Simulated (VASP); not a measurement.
Write the native input for VASP 6.6.1 that does the following.

```
Task                   : single point
Functional             : PBE
Potentials or basis    : VASP PAW PBE potentials, release 64 (Cs_sv, Si, N)
Cutoff                 : 520 eV
k mesh                 : 6 × 6 × 4
Occupations            : gaussian, width 0.1 eV
Spin                   : collinear spin, ferromagnetic start
Starting moments       : [0.0, 0.0, 0.0, 1.0, 1.0, 1.0] μB
Dipole correction      : no
Further INCAR settings : ALGO = Normal; EDIFF = 1e-07; NBANDS = 29
```

The structure of CsSi2N3 lies in POSCAR:

```
CsSi2N3
1.0
    5.4452362366      0.0000000000      0.0000000000
   -2.7226181183      4.7157129105      0.0000000000
    0.0000000000      0.0000000000      2.7373199476
Cs Si N
1 2 3
Direct
    0.0000000000      0.0000000000      0.0000000000
    0.6666666667      0.3333333333      0.0000000000
    0.3333333333      0.6666666667      0.0000000000
    0.5000000000      0.0000000000      0.5000000000
    0.5000000000      0.5000000000      0.5000000000
    0.0000000000      0.5000000000      0.5000000000
```

The cell was generated, and may not be a known phase.

The input as run:

INCAR

```
PREC     = Accurate       # precision mode
ENCUT    = 520            # plane-wave cutoff, eV
EDIFF    = 1E-7           # SCF threshold, eV
ISMEAR   = 0              # smearing method
SIGMA    = 0.1            # smearing width, eV
LREAL    = F              # projectors in reciprocal space
LASPH    = T              # aspherical terms in the spheres
NELM     = 150            # most SCF steps
ALGO     = Normal         # electronic algorithm
ISIF     = 2              # what is computed and relaxed
LWAVE    = F              # write WAVECAR
LCHARG   = F              # write CHGCAR
ISPIN    = 2              # spin polarisation
MAGMOM   = 0 0 0 1 1 1    # initial moments
LORBIT   = 11             # projections on sites
GGA      = PE             # functional
NBANDS   = 29             # bands
```

KPOINTS

```
Automatic mesh
0
Gamma
  6 6 4
```

Potentials or basis: VASP PAW PBE potentials, release 64 (Cs_sv, Si, N).

Launch:

```console
$ cat potpaw_PBE.64/Cs_sv/POTCAR potpaw_PBE.64/Si/POTCAR potpaw_PBE.64/N/POTCAR > POTCAR
$ mpirun -np 1 vasp_std > vasp.out
```

Results of the run:

| Property | Result |
| --- | --- |
| Pressure | 0.7 GPa |
| Band gap on the k mesh | zero (filled and empty bands overlap) |
| Net moment | 0.00 μB per cell |
| Valence electrons inside the program's atomic spheres | Cs 6.86; Si 1.33; N 3.66 |

Caveat: the k points lie up to 0.57 Å⁻¹ apart; semilocal functionals underestimate gaps, and a narrow one can read as zero; spin-orbit coupling is left out, which moves the levels of the heavy elements.

Run time: 120 s on 1 thread of Intel Xeon 8259CL (shared host), peak memory 0.24 GiB.
